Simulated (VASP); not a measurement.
LiZn12 (a cell with a defect): single point with PBE

The system is LiZn12 (a cell with a defect).

```
CELL_PARAMETERS angstrom
5.32000 0.00000 0.00000
-3.99000 6.91088 0.00000
0.00000 0.00000 4.93696
ATOMIC_POSITIONS crystal
Zn 0.95719 0.01793 0.00837
Zn 0.11843 0.14445 0.43263
Zn 0.95949 0.38885 0.09467
Zn 0.25070 0.56653 0.55929
Zn 0.83530 0.63386 0.71104
Zn 0.31544 0.93334 0.75842
Zn 0.49074 0.10101 0.15694
Zn 0.73224 0.23386 0.59111
Zn 0.37983 0.31553 0.87385
Zn 0.60229 0.45819 0.35028
Zn 0.43456 0.70149 0.02619
Zn 0.69228 0.83565 0.44965
Li 0.04277 0.76377 0.18542
```

| Item | Value |
| --- | --- |
| Program | VASP 6.6.1 |
| Task | single point |
| Functional | PBE |
| Potentials or basis | VASP PAW PBE potentials, release 64 (Zn, Li_sv) |
| Cutoff | 520 eV |
| k mesh | 2 × 2 × 2 |
| Occupations | fermi-dirac, width 0.05 eV |
| Spin | no spin polarisation |
| Dipole correction | no |
| Further INCAR settings | ALGO = Normal; EDIFF = 1e-06; NBANDS = 86 |

```
Largest force          : 2.284 eV/Å
Band gap on the k mesh : zero (an odd number of electrons rules out a gap without spin polarisation)
```

Forces on the atoms (eV/Å):
```
Zn  -1.384 -0.743 -1.658
Zn   0.285  1.103  1.413
Zn   0.690  0.281 -0.422
Zn  -0.901 -1.119  0.090
Zn   0.486  0.480  1.830
Zn   0.060 -0.680 -1.468
Zn   0.707 -0.376  0.809
Zn   0.718  0.266  0.619
Zn  -0.300  1.019 -0.316
Zn  -0.840 -0.640 -1.596
Zn   0.566 -0.150 -0.345
Zn  -0.260  0.834  0.415
Li   0.172 -0.274  0.631
```

Levels at points of the mesh, in eV from the Fermi level:
```
           k point  band 70  band 71  band 72  band 73  band 74  band 75  band 76  band 77
(0.00, 0.00, 0.00)    -2.39    -0.70    -0.53    -0.15     0.07     0.78     1.03     1.88
(0.50, 0.00, 0.00)    -1.73    -1.54    -1.22    -0.61    -0.53    -0.08     0.13     1.13
(0.00, 0.50, 0.00)    -2.77    -2.40    -2.06    -1.00     0.42     0.83     1.64     1.99
(0.50, 0.50, 0.00)    -2.01    -1.25    -0.14     0.20     0.35     0.84     1.44     1.80
(0.00, 0.00, 0.50)    -2.43    -2.06    -2.02    -1.17    -0.87     0.50     2.11     2.18
(0.50, 0.00, 0.50)    -1.93    -0.95    -0.78     0.47     1.42     1.49     1.84     2.40
(0.00, 0.50, 0.50)    -1.98    -1.41    -1.21    -0.90    -0.85    -0.77    -0.45     0.92
(0.50, 0.50, 0.50)    -2.88    -2.77    -2.58    -2.04     3.30     3.80     4.03     4.39
```

It took 35 s on 1 × NVIDIA H100 80GB with 1 thread of AMD EPYC 7R13 Processor (Zen 3) (shared host), peak memory 1.3 GiB.

Caveat: the k points lie up to 0.64 Å⁻¹ apart, too coarse for converged energies and pressures of a metal.
